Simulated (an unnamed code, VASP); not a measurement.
In3Sb in VASP and in the unnamed code

```xyz
4
Lattice="3.3283 0.0000 0.0000 0.0000 5.4609 0.0000 0.0000 0.0000 6.1577" Properties=species:S:1:pos:R:3 pbc="T T T"
In    1.6641    2.7304    0.9571
In    1.6641    0.0000    5.2210
In    0.0000    0.0000    2.1571
Sb    0.0000    2.7304    3.9802
```

Alike in both runs: functional PBE; k mesh 14 × 8 × 8; occupations gaussian, width 0.1 eV; no spin polarisation.

The unnamed code relaxed the structure, and its values are those at the end. VASP's run is a single point on that final structure, the one shown.

|  | VASP | unnamed code |
| --- | --- | --- |
| version | VASP 6.6.1 | unnamed code |
| potentials or method | VASP PAW PBE potentials, release 64 (In_d, Sb) | scalar-relativistic, plane waves, PAW |
| plane-wave cutoff (eV) | 500 | 420 |
| valence electrons in the cell | 44 | 54 |

```csv
,VASP,unnamed code,unnamed code less VASP
gap on the k mesh at the Fermi level (eV),none,none,-
pressure (GPa),0.0,0.0,+0.03
```

A gap of «none» marks a metal or a gap that the smearing closes. VASP's potentials hold 44 valence electrons a cell and the unnamed code's 54, so a difference there can come from the potentials and not from the codes.

Spin-orbit coupling is off throughout.

Run times:

- unnamed code: 14 min of wall time on 1 thread of an Arm Neoverse V2, started by `dft run input.yaml --threads 1 --pin off --max-ram 2560MiB --backend cpu --events-out ev --progress --plain --runs-dir out`.

Each run was timed once on a host shared with other jobs, which can slow it. The unnamed code's time covers its whole relaxation, of 11 steps. The unnamed code was a development build.
